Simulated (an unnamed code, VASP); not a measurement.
# One calculation of Sr, two programs

```
CELL_PARAMETERS angstrom
7.11581 0.00000 0.00000
-3.55791 6.16247 0.00000
0.00000 0.00000 4.24944
ATOMIC_POSITIONS crystal
Sr 0.00000 0.00000 0.00000
Sr 0.33333 0.66667 0.50000
Sr 0.66667 0.33333 0.50000
```

Alike in both runs: task single point; functional PBE; k mesh 7 × 7 × 10; occupations fermi-dirac, width 0.1 eV; no spin polarisation.

|  | VASP | unnamed code |
| --- | --- | --- |
| version | VASP 6.6.1 | unnamed code |
| potentials or method | VASP PAW PBE potentials, release 64 (Sr_sv) | plane waves (420 eV) with PAW, scalar-relativistic |
| plane-wave cutoff (eV) | 520 | 420 |
| valence electrons in the cell | 30 | 30 |

```csv
,VASP,unnamed code,unnamed code less VASP
pressure (GPa),-1.0,-1.0,0.00
"traceless stress, the component that is largest in VASP (GPa)",0.09,0.09,+0.001
```

With one functional, cell and mesh, what is left measures potentials, basis and numerics.
